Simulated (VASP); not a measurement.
# CaF2 (Pnma) in VASP: a series of runs, part 2 of 2

VASP 6.6.1.

### Step 3. Single point, LDA (10.45 Å³/atom)

This run uses another cell than the first one, of 10.45 Å³/atom.

INCAR

```
ALGO = Normal
EDIFF = 1E-6
ENCUT = 600
GGA = CA
GGA_COMPAT = F
ISIF = 2
ISMEAR = 0
LASPH = T
LCHARG = T
LELF = T
LREAL = F
LVHAR = T
LWAVE = F
NBANDS = 60
NELM = 120
PREC = Accurate
SIGMA = 0.02
```

KPOINTS

```
k-points
0
Gamma
  4 6 4
```

POSCAR

```
CaF2
1.0
    5.5936238852      0.0000000000      0.0000000000
    0.0000000000      3.3555985678      0.0000000000
    0.0000000000      0.0000000000      6.6819606669
Ca F
4 8
Direct
    0.2488700716      0.2500000000      0.8811365616
    0.7511299284      0.7500000000      0.1188634384
    0.7488700716      0.2500000000      0.6188634384
    0.2511299284      0.7500000000      0.3811365616
    0.4708325452      0.2500000000      0.1714900657
    0.5291674548      0.7500000000      0.8285099343
    0.9708325452      0.2500000000      0.3285099343
    0.0291674548      0.7500000000      0.6714900657
    0.6450224051      0.7500000000      0.4307106221
    0.3549775949      0.2500000000      0.5692893779
    0.1450224051      0.7500000000      0.0692893779
    0.8549775949      0.2500000000      0.9307106221
```

Potentials or basis: VASP PAW LDA potentials, release 64 (Ca_sv, F).

The run is started by

```console
$ cat potpaw_LDA.64/Ca_sv/POTCAR potpaw_LDA.64/F/POTCAR > POTCAR
$ mpirun -np 1 vasp_std > vasp.out
```

It took 9.8 min on 1 thread of Oxide Virtual Turin-like, shared host; peak memory 0.33 GiB.

The run converged. Its results:

| Property | Result |
| --- | --- |
| Free energy | -75.1660 eV |
| Pressure | 12.8 GPa |
| Largest force | 0.027 eV/Å |
| Band gap on the k mesh | 8.09 eV |

Forces in eV/Å, atoms in the order of the input:
```
Ca   0.011  0.000 -0.022
Ca  -0.011  0.000  0.022
Ca   0.011  0.000  0.022
Ca  -0.011  0.000 -0.022
F   -0.013  0.000  0.024
F    0.013  0.000 -0.024
F   -0.013  0.000 -0.024
F    0.013  0.000  0.024
F    0.001  0.000 -0.002
F   -0.001  0.000  0.002
F    0.001  0.000  0.002
F   -0.001  0.000 -0.002
```

Stress tensor (GPa, compression positive):
```
12.67  0.00  0.00
 0.00 12.79  0.00
 0.00  0.00 13.00
```

Levels at points of the mesh, in eV from the valence-band top:
```
           k point  band 46  band 47  band 48  band 49  band 50  band 51
(0.00, 0.00, 0.00)    -0.07    -0.01     0.00     8.09     8.64     8.91
(0.50, 0.00, 0.00)    -0.44    -0.16    -0.16     8.80     8.80     9.45
(0.00, 0.50, 0.00)    -0.63    -0.14    -0.14     9.36     9.36    10.02
(0.50, 0.50, 0.00)    -0.26    -0.26    -0.26     9.82     9.82     9.82
(0.00, 0.00, 0.50)    -0.29    -0.11    -0.11     8.75     8.75     9.10
(0.50, 0.00, 0.50)    -0.32    -0.29    -0.29     9.04     9.04     9.57
(0.00, 0.50, 0.50)    -0.43    -0.25    -0.25     9.34     9.34     9.83
(0.50, 0.50, 0.50)    -0.25    -0.25    -0.25     9.88     9.88     9.88
```

Caveat: the cell stands under pressure.

### Step 4. Single point, LDA (10.80 Å³/atom)

This run uses another cell than the first one, of 10.80 Å³/atom.

INCAR

```
SYSTEM = CaF2
PREC = Accurate ; ENCUT = 600
EDIFF = 1E-6 ; ISMEAR = 0
SIGMA = 0.02 ; LREAL = .False.
LASPH = .True. ; NELM = 120
ALGO = Normal ; ISIF = 2
LWAVE = .False. ; LCHARG = .False.
GGA = CA ; NBANDS = 60
GGA_COMPAT = .False.
```

KPOINTS

```
regular mesh
0
Gamma
  4 6 4
  0 0 0
```

POSCAR

```
CaF2
1.0
    5.6668687132      0.0000000000      0.0000000000
    0.0000000000      3.3953322029      0.0000000000
    0.0000000000      0.0000000000      6.7333038614
Ca F
4 8
Direct
    0.2485525397      0.2500000000      0.8826713852
    0.7514474603      0.7500000000      0.1173286148
    0.7485525397      0.2500000000      0.6173286148
    0.2514474603      0.7500000000      0.3826713852
    0.4725721264      0.2500000000      0.1697597339
    0.5274278736      0.7500000000      0.8302402661
    0.9725721264      0.2500000000      0.3302402661
    0.0274278736      0.7500000000      0.6697597339
    0.6442823655      0.7500000000      0.4297234029
    0.3557176345      0.2500000000      0.5702765971
    0.1442823655      0.7500000000      0.0702765971
    0.8557176345      0.2500000000      0.9297234029
```

Potentials or basis: VASP PAW LDA potentials, release 64 (Ca_sv, F).

The run is started by

```console
$ cat potpaw_LDA.64/Ca_sv/POTCAR potpaw_LDA.64/F/POTCAR > POTCAR
$ mpirun -np 1 vasp_std > vasp.out
```

OUTCAR:

```text
SYSTEM = CaF2
   PREC = Accurate
   ENCUT = 600
   EDIFF = 1E-6
   ISMEAR = 0
   LREAL = .False.
   LASPH = .True.
   NELM = 120
   ISIF = 2
   GGA = CA

 ion  position               nearest neighbor table
   1  0.249  0.250  0.883-  10 2.19  11 2.20  11 2.20  12 2.25   5 2.31   6 2.35   6 2.35
   2  0.751  0.750  0.117-   9 2.19  12 2.20  12 2.20  11 2.25   6 2.31   5 2.35   5 2.35
   3  0.749  0.250  0.617-  12 2.19   9 2.20   9 2.20  10 2.25   7 2.31   8 2.35   8 2.35
   4  0.251  0.750  0.383-  11 2.19  10 2.20  10 2.20   9 2.25   8 2.31   7 2.35   7 2.35
[... 1749 lines left out ...]
 -----------------------------------------------------------------------------
  energy-cutoff  :      600.00
  volume of cell :      129.55
      direct lattice vectors                 reciprocal lattice vectors
     5.666868713  0.000000000  0.000000000     0.176464296  0.000000000  0.000000000
     0.000000000  3.395332203  0.000000000     0.000000000  0.294521991  0.000000000
     0.000000000  0.000000000  6.733303861     0.000000000  0.000000000  0.148515502

 POSITION                                       TOTAL-FORCE (eV/Angst)
 -----------------------------------------------------------------------------------
      1.40851      0.84883      5.94329         0.008950      0.000000     -0.022249
      4.25835      2.54650      0.79001        -0.008950      0.000000      0.022249
      4.24195      0.84883      4.15666         0.008950      0.000000      0.022249
      1.42492      2.54650      2.57664        -0.008950      0.000000     -0.022249
      2.67800      0.84883      1.14304        -0.009873      0.000000      0.024450
      2.98886      2.54650      5.59026         0.009873      0.000000     -0.024450
      5.51144      0.84883      2.22361        -0.009873     -0.000000     -0.024450
      0.15543      2.54650      4.50970         0.009873      0.000000      0.024450
      3.65106      2.54650      2.89346         0.002436     -0.000000     -0.002827
      2.01581      0.84883      3.83985        -0.002436      0.000000      0.002827
      0.81763      2.54650      0.47319         0.002436      0.000000      0.002827
      4.84924      0.84883      6.26011        -0.002436      0.000000     -0.002827
 -----------------------------------------------------------------------------------
    total drift:                                0.000000      0.000000     -0.000000

  FREE ENERGIE OF THE ION-ELECTRON SYSTEM (eV)
  ---------------------------------------------------
  free  energy   TOTEN  =       -75.4443825345 eV

  energy  without entropy=      -75.4443825345  energy(sigma->0) =      -75.44438253
```

Wall time 8.5 min (1 thread of Oxide Virtual Turin-like, shared host); peak memory 0.33 GiB.

What came out:

```yaml
Free_energy: -75.4444 eV
Pressure: 7.9 GPa
Largest_force: 0.026 eV/Å
Band_gap_on_the_k_mesh: 8.06 eV
```

Forces on the atoms (eV/Å):
```
Ca   0.009  0.000 -0.022
Ca  -0.009  0.000  0.022
Ca   0.009  0.000  0.022
Ca  -0.009  0.000 -0.022
F   -0.010  0.000  0.024
F    0.010  0.000 -0.024
F   -0.010  0.000 -0.024
F    0.010  0.000  0.024
F    0.002  0.000 -0.003
F   -0.002  0.000  0.003
F    0.002  0.000  0.003
F   -0.002  0.000 -0.003
```

Levels at points of the mesh, in eV from the valence-band top:
```tsv
k point	band 46	band 47	band 48	band 49	band 50	band 51
(0.00, 0.00, 0.00)	-0.06	-0.01	0.00	8.06	8.46	8.81
(0.50, 0.00, 0.00)	-0.40	-0.14	-0.14	8.74	8.74	9.33
(0.00, 0.50, 0.00)	-0.56	-0.16	-0.16	9.25	9.25	9.83
(0.50, 0.50, 0.00)	-0.25	-0.25	-0.25	9.68	9.68	9.68
(0.00, 0.00, 0.50)	-0.28	-0.11	-0.11	8.70	8.70	9.00
(0.50, 0.00, 0.50)	-0.30	-0.27	-0.27	8.98	8.98	9.44
(0.00, 0.50, 0.50)	-0.41	-0.24	-0.24	9.22	9.22	9.65
(0.50, 0.50, 0.50)	-0.24	-0.24	-0.24	9.72	9.72	9.72
```

Caveat: the cell stands under pressure. A k mesh can miss the band edges.

### Step 5. The runs side by side

| cell | gap on the mesh (eV) | pressure (GPa) | largest force (eV/Å) |
| --- | --- | --- | --- |
| a = 5.514, b = 3.318, c = 6.629 Å, 12 atoms, atomic positions A | 8.12 | 18.6 | 0.03 |
| a = 5.594, b = 3.356, c = 6.682 Å, 12 atoms, atomic positions B | 8.09 | 12.8 | 0.03 |
| a = 5.667, b = 3.395, c = 6.733 Å, 12 atoms, atomic positions C | 8.06 | 7.9 | 0.03 |

Alike in all rows: task single point; level LDA; potentials or basis VASP PAW LDA potentials, release 64 (Ca_sv, F); no spin polarisation; k mesh 4 × 6 × 4; cutoff (eV) 600; smearing gaussian 0.02 eV.

Caveats: the cell stands under pressure.

Absolute energies hang on the potentials; compare differences alone.
